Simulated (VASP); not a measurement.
Crystal: N.

```
N
1.0
     0.00000    1.55381    1.55381
     1.55381    0.00000    1.55381
     1.55381    1.55381    0.00000
N
1
Direct
  0.00000 0.00000 0.00000
```

| Quantity | Value |
| --- | --- |
| Program | VASP 6.6.1 |
| Task | relaxation of cell and atoms |
| Functional | LDA |
| Potentials or basis | VASP PAW LDA potentials, release 64 (N) |
| Cutoff | 600 eV |
| k mesh | 10 × 10 × 10 |
| Occupations | gaussian, width 0.1 eV |
| Spin | no spin polarisation |

At the start: pressure -12.6 GPa; volume 7.50 Å³/atom.

Q: How do energy, volume and symmetry change on relaxing?

A: Over 3 steps the energy falls by 18.8 meV/atom and the volume is 7.05 Å³/atom (-6.1 %); space group Fm-3m (No. 225, to 0.1 Å) before and after.

Step by step:
```tsv
step	energy change (eV)	largest force (eV/Å)	pressure (GPa)	volume (Å³)
1	0.0000	0.0000	-12.55	7.50
2	-0.0158	0.0000	5.82	6.88
3	-0.0188	0.0000	0.02	7.05
```

Final structure:
```
N
1.0
     0.00000    1.52181    1.52181
     1.52181    0.00000    1.52181
     1.52181    1.52181    0.00000
N
1
Direct
  0.00000 0.00000 0.00000
```

Caveat: an odd number of electrons without spin polarisation forces a metal; a magnetic or distorted state may lie lower.

The LDA cell relaxation behind this took 6.7 s of wall time on one MPI rank of Intel Xeon 8481C. Command: `mpirun -np 1 vasp_std > vasp.out`. The host was shared, so the time is rough.
